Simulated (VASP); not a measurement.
**ZrSi2: single point with PBE+D3(BJ)**

ZrSi2:

```
CELL_PARAMETERS angstrom
1.82101 -7.12931 0.00000
1.82101 7.12931 0.00000
0.00000 0.00000 3.60884
ATOMIC_POSITIONS crystal
Zr 0.60397 0.39603 0.25000
Zr 0.39603 0.60397 0.75000
Si 0.94485 0.05515 0.25000
Si 0.05515 0.94485 0.75000
Si 0.24995 0.75005 0.25000
Si 0.75005 0.24995 0.75000
```

```
Program                : VASP 6.6.1
Task                   : single point
Functional             : PBE
Dispersion             : D3(BJ)
Potentials or basis    : VASP PAW PBE potentials, release 64 (Zr_sv, Si)
Cutoff                 : 520 eV
k mesh                 : 6 × 6 × 6
Occupations            : gaussian, width 0.05 eV
Spin                   : no spin polarisation
Dipole correction      : no
Further INCAR settings : ALGO = Normal; EDIFF = 1e-06; NBANDS = 29
```

* Pressure: 5.0 GPa
* Largest force: 0.011 eV/Å
* Band gap on the k mesh: zero (bands 20 and 21 overlap by 1.05 eV)
* Dispersion energy per atom: -0.518 eV

Forces on the atoms (eV/Å):
```
Zr   0.000 -0.003  0.000
Zr   0.000  0.003  0.000
Si   0.000 -0.011  0.000
Si   0.000  0.011  0.000
Si   0.000  0.001  0.000
Si   0.000 -0.001  0.000
```

Levels at points of the mesh, in eV from the Fermi level:
```csv
k point,band 17,band 18,band 19,band 20,band 21,band 22,band 23,band 24
"(0.00, 0.00, 0.00)",-2.58,-2.47,-2.45,0.06,0.94,1.30,1.47,1.52
"(0.50, 0.00, 0.00)",-1.82,-1.78,-1.00,-0.64,-0.58,0.97,1.01,2.10
"(0.50, 0.50, 0.00)",-2.87,-2.04,-1.55,0.46,0.84,1.09,1.34,1.67
"(0.00, 0.00, 0.50)",-2.16,-2.16,-0.19,-0.19,0.25,0.25,1.53,1.53
"(0.50, 0.00, 0.50)",-3.32,-3.32,-2.40,-2.40,2.26,2.26,3.15,3.15
"(0.50, 0.50, 0.50)",-2.54,-2.54,-1.12,-1.12,0.08,0.08,2.32,2.32
```

It took 2 min on 1 thread of AMD EPYC 9R45 96-Core Processor (Zen 5), with other jobs on the host, peak memory 0.31 GiB.

Caveat: three body term missing; the cell stands under pressure.
